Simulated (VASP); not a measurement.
# Si2C3 (P-3m1) in VASP: further runs, part 2 of 2

VASP 6.6.1.

## (4) Single point, PBE, collinear spin

INCAR reads:

```
SYSTEM = Si2C3
ALGO = Normal ; EDIFF = 1E-7
ENCUT = 520 ; GGA = PE
ISIF = 2 ; ISMEAR = 0
ISPIN = 2 ; LASPH = .TRUE.
LCHARG = .TRUE. ; LELF = .TRUE.
LORBIT = 11 ; LREAL = .FALSE.
LVHAR = .TRUE. ; LWAVE = .FALSE.
MAGMOM = 0 0 0 0 1 1 1 1 1 1 ; NBANDS = 35
NELM = 150 ; PREC = Accurate
SIGMA = 0.1
```

KPOINTS reads:

```
k-points
0
G
  6 6 1
  0 0 0
```

POSCAR reads:

```
Si2C3
1.0
    2.7256889300      0.0000000000      0.0000000000
   -1.3628444700      2.3605158600      0.0000000000
    0.0000000000      0.0000000000     21.3969796800
Si C
4 6
Direct
    0.3333333300      0.6666666700      0.0500000000
    0.3333333300      0.6666666700      0.2500000000
    0.6666666700      0.3333333300      0.9500000000
    0.6666666700      0.3333333300      0.7500000000
    0.3333333300      0.6666666700      0.8500000000
    0.3333333300      0.6666666700      0.4500000000
    0.3333333300      0.6666666700      0.6500000000
    0.6666666700      0.3333333300      0.1500000000
    0.6666666700      0.3333333300      0.3500000000
    0.6666666700      0.3333333300      0.5500000000
```

On the command line:

```bash
$ cat potpaw_PBE.64/Si/POTCAR potpaw_PBE.64/C/POTCAR > POTCAR
$ mpirun -np 1 vasp_std > vasp.out
```

Run time: 2.1 min. Hardware: 1 thread of Intel Xeon Platinum 8488C (Sapphire Rapids), shared host; peak memory 0.29 GiB.

It converged, with:

```yaml
Free_energy: -43.9513 eV
Pressure: -21.0 GPa
Largest_force: 2.145 eV/Å
Band_gap_on_the_k_mesh: zero (filled and empty bands overlap)
Net_moment: 0.00 μB per cell
Valence_electrons_inside_the_program's_atomic_spheres: Si 1.50, 1.45 (each value once); C 2.02, 1.93, 1.98 (each value once)
```

Forces on the atoms (eV/Å):
```
Si   0.000  0.000  2.145
Si   0.000  0.000 -0.029
Si   0.000  0.000 -2.145
Si   0.000  0.000  0.029
C    0.000  0.000  0.297
C    0.000  0.000 -0.262
C    0.000  0.000 -0.145
C    0.000  0.000 -0.297
C    0.000  0.000  0.145
C    0.000  0.000  0.262
```

Stress tensor (GPa, compression positive):
```
-17.86   0.00   0.00
  0.00 -17.86   0.00
  0.00   0.00 -27.30
```

Levels at points of the mesh, in eV from the Fermi level:
Spin up:
| k point | band 17 | band 18 | band 19 | band 20 | band 21 | band 22 | band 23 | band 24 |
| --- | --- | --- | --- | --- | --- | --- | --- | --- |
| (0.00, 0.00, 0.00) | 2.97 | 3.09 | 3.09 | 3.27 | 3.27 | 3.29 | 3.29 | 3.32 |
| (0.50, 0.00, 0.00) | -2.60 | -2.29 | -1.56 | -1.11 | -0.86 | 0.42 | 0.88 | 1.36 |
Spin down:
```
           k point  band 18  band 19  band 20  band 21  band 22  band 23
(0.00, 0.00, 0.00)     3.09     3.09     3.27     3.27     3.29     3.29
(0.50, 0.00, 0.00)    -2.29    -1.56    -1.11    -0.86     0.42     0.88
```

Caveat: the k points lie up to 0.44 Å⁻¹ apart, too coarse for converged energies and pressures of a metal; forces of over 1 eV/Å act on the atoms, so gaps and moduli don't describe the material at rest.

## (5) Single point, PBE

This run uses another cell than the first one, of 12.77 Å³/atom.

INCAR reads:

```
ALGO     = Normal         # electronic algorithm
EDIFF    = 1E-6           # SCF threshold, eV
ENCUT    = 520            # plane-wave cutoff, eV
GGA      = PE             # functional
ISIF     = 2              # what is computed and relaxed
ISMEAR   = 0              # smearing method
LASPH    = True           # aspherical terms in the spheres
LCHARG   = False          # write CHGCAR
LREAL    = False          # projectors in reciprocal space
LWAVE    = False          # write WAVECAR
NBANDS   = 31             # bands
NELM     = 100            # most SCF steps
PREC     = Accurate       # precision mode
SIGMA    = 0.1            # smearing width, eV
```

KPOINTS reads:

```
k-points
0
Gamma
  18 18 2
```

POSCAR reads:

```
Si2C3
1.0
    2.6627509265      0.0000000000      0.0000000000
   -1.3313754632      2.3060099463      0.0000000000
    0.0000000000      0.0000000000     20.7998958743
Si C
4 6
Direct
    0.3333333333      0.6666666667      0.0513839704
    0.3333333333      0.6666666667      0.1674495872
    0.6666666667      0.3333333333      0.9486160296
    0.6666666667      0.3333333333      0.8325504128
    0.3333333333      0.6666666667      0.8941312033
    0.3333333333      0.6666666667      0.3864768755
    0.3333333333      0.6666666667      0.6135256003
    0.6666666667      0.3333333333      0.1058687967
    0.6666666667      0.3333333333      0.3864743997
    0.6666666667      0.3333333333      0.6135231245
```

On the command line:

```bash
$ cat potpaw_PBE.64/Si/POTCAR potpaw_PBE.64/C/POTCAR > POTCAR
$ mpirun -np 1 vasp_std > vasp.out
```

Wall time 4.2 min (1 thread of Intel Xeon Platinum 8488C (Sapphire Rapids), shared host); peak memory 0.37 GiB.

The run converged. Its results:

```
Free energy            : -69.9254 eV
Pressure               : 0.0 GPa
Largest force          : 0.028 eV/Å
Band gap on the k mesh : zero (bands 20 and 21 overlap by 3.10 eV)
```

Forces in eV/Å, atoms in the order of the input:
```
Si   0.000  0.000  0.028
Si   0.000  0.000 -0.027
Si   0.000  0.000 -0.028
Si   0.000  0.000  0.027
C    0.000  0.000  0.003
C    0.000  0.000 -0.001
C    0.000  0.000 -0.002
C    0.000  0.000 -0.003
C    0.000  0.000  0.002
C    0.000  0.000  0.001
```

Stress tensor (GPa, compression positive):
```
 0.17  0.00  0.00
 0.00  0.17  0.00
 0.00  0.00 -0.24
```

Levels at points of the mesh, in eV from the Fermi level:
```
           k point  band 17  band 18  band 19  band 20  band 21  band 22  band 23  band 24
(0.00, 0.00, 0.00)    -0.10    -0.08    -0.08     1.57     3.65     5.09     5.11     6.87
(0.50, 0.00, 0.00)    -2.78    -2.18    -2.03    -1.95     0.35     0.83     1.43     1.55
(0.00, 0.00, 0.50)    -0.10    -0.08    -0.08     1.55     4.07     4.13     5.79     6.87
(0.50, 0.00, 0.50)    -2.78    -2.18    -2.03    -1.95     0.35     0.83     1.44     1.55
```

Caveat: this functional lacks dispersion, which binds layers or chains, so the pressure and a relaxed spacing across them are unreliable.

## (6) The runs side by side

```tsv
task	spin	cell	k mesh	cutoff (eV)	gap on the mesh (eV)	pressure (GPa)	moment (μB)	largest force (eV/Å)
relaxation of cell and atoms	off	relaxed from a = 2.726, b = 2.726, c = 21.397 Å, angles 90.0, 90.0, 120.0°, 10 atoms, atomic positions A	6 × 6 × 1	600	none	-0.1	-	0.03
single point	collinear	a = 2.662, b = 2.662, c = 20.909 Å, angles 90.0, 90.0, 120.0°, 10 atoms, atomic positions B	6 × 6 × 1	520	none	-0.1	0.00	0.05
single point	collinear	a = 2.726, b = 2.726, c = 21.397 Å, angles 90.0, 90.0, 120.0°, 10 atoms, atomic positions A	6 × 6 × 1	520	none	-21.0	0.00	2.14
single point	off	a = 2.663, b = 2.663, c = 20.800 Å, angles 90.0, 90.0, 120.0°, 10 atoms, atomic positions C	18 × 18 × 2	520	none	0.0	-	0.03
```

Alike in all rows: level PBE; potentials or basis VASP PAW PBE potentials, release 64 (Si, C); smearing gaussian 0.1 eV.

Caveats: some runs use coarse meshes; forces of over 1 eV/Å act on the atoms, so gaps and moduli don't describe the material at rest (at least some runs); this functional lacks dispersion, which binds layers or chains, so the pressure and a relaxed spacing across them are unreliable (at least some runs).

Absolute energies hang on the potentials; compare differences alone.
